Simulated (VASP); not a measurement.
Si3N4, 14 atoms in the cell. It takes space group P6_3/m (No. 176, hexagonal). Conventional cell: a = 7.604 Å, b = 7.604 Å, c = 2.906 Å, α = 90.00°, β = 90.00°, γ = 120.00°. Si (site symmetry m) has 4 N at 1.73 to 1.74 Å within 2.3 Å. Within 2.3 Å of N (site symmetry m) lie 3 Si at 1.74 Å. N (site symmetry -6) has 3 Si at 1.73 Å within 2.3 Å. 

| Item | Value |
| --- | --- |
| Program | VASP 6.6.1 |
| Task | single point |
| Functional | PBE |
| Potentials or basis | VASP PAW PBE potentials, release 64 (Si, N) |
| Cutoff | 600 eV |
| k mesh | 2 × 2 × 6 |
| Occupations | gaussian, width 0.01 eV |
| Spin | no spin polarisation |
| Dipole correction | no |
| Further INCAR settings | ALGO = Normal; EDIFF = 1e-06; NBANDS = 45 |

Potentials or basis: VASP PAW PBE potentials, release 64 (Si, N).

Launch:

```console
$ cat potpaw_PBE.64/Si/POTCAR potpaw_PBE.64/N/POTCAR > POTCAR
$ mpirun -np 1 vasp_std > vasp.out
```

Hardware: 1 thread of AMD EPYC 7R13 Processor (Zen 3) (shared host).

Problem. How long does it take, and how much memory?

Solution. Run time: 72 s on 1 thread of AMD EPYC 7R13 Processor (Zen 3), on a shared host, peak memory 0.28 GiB. Counts: scf iterations 15, k points 8.
